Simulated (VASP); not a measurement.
Set up this calculation in VASP 6.6.1, as the native input.

| Quantity | Value |
| --- | --- |
| Task | relaxation of cell and atoms |
| Functional | PBE |
| Potentials or basis | VASP PAW PBE potentials, release 64 (Ge_d, Bi_d, O_h) |
| Cutoff | 1340 eV |
| k mesh | 6 × 6 × 4 |
| Occupations | gaussian, width 0.1 eV |
| Spin | no spin polarisation |
| Dipole correction | no |
| Further INCAR settings | ALGO = Normal; EDIFF = 1e-07; IBRION = 2; EDIFFG = -0.04; NSW = 90; ISIF = 3 |

The structure of GeBiO4 lies in POSCAR:

```
GeBiO4
1.0
    3.4388794800      0.0000000000      0.0000000000
    0.0000000000      3.4388794800      0.0000000000
    0.0000000000      0.0000000000      5.9273812400
Ge Bi O
1 1 4
Direct
    0.5000000000      0.5000000000      0.5000000000
    0.0000000000      0.0000000000      0.0000000000
    0.5000000000      0.0000000000      0.0000000000
    0.0000000000      0.5000000000      0.0000000000
    0.0000000000      0.0000000000      0.2770000100
    0.0000000000      0.0000000000      0.7229999900
```

The cell was generated, and may not be a known phase.

These files were run (other wordings do the same):

INCAR

```
  PREC = Accurate
  ENCUT = 1340
  EDIFF = 1E-7
  ISMEAR = 0
  SIGMA = 0.1
  LREAL = F
  LASPH = T
  NELM = 120
  ALGO = Normal
  ISIF = 3
  LWAVE = F
  LCHARG = F
  GGA = PE
  IBRION = 2
  NSW = 90
  EDIFFG = -0.04
  GGA_COMPAT = F
  NELMIN = 4
```

KPOINTS

```
regular mesh
0
Gamma
  6 6 4
```

Potentials or basis: VASP PAW PBE potentials, release 64 (Ge_d, Bi_d, O_h).

Command:

```bash
$ cat potpaw_PBE.64/Ge_d/POTCAR potpaw_PBE.64/Bi_d/POTCAR potpaw_PBE.64/O_h/POTCAR > POTCAR
$ mpirun -np 1 vasp_std > vasp.out
```

It gave:

| Property | Result |
| --- | --- |
| Relaxed volume | 17.48 Å³/atom |
| Relaxed cell | a = 4.071 Å, b = 4.071 Å, c = 6.331 Å, α = 90.00°, β = 90.00°, γ = 90.00° |
| Space group after relaxing (to 0.1 Å) | P4/mmm (No. 123) |
| Energy gained by relaxing | 2300.8 meV/atom |
| Ionic steps | 20 |
| Pressure after relaxing | -0.1 GPa |
| Largest force after relaxing | 0.010 eV/Å |
| Band gap on the k mesh | zero (an odd number of electrons rules out a gap without spin polarisation) |

Caveat: the volume moved by over 15 % at a fixed basis, so the end points are rough; spin-orbit coupling is left out, which moves the levels of the heavy elements; an odd number of electrons without spin polarisation forces a metal; a magnetic or distorted state may lie lower.

Run time: 84 min on 1 thread of Intel(R) Xeon(R) Platinum 8259CL CPU @ 2.50GHz (Skylake/Cascade Lake) (shared host), peak memory 0.58 GiB.
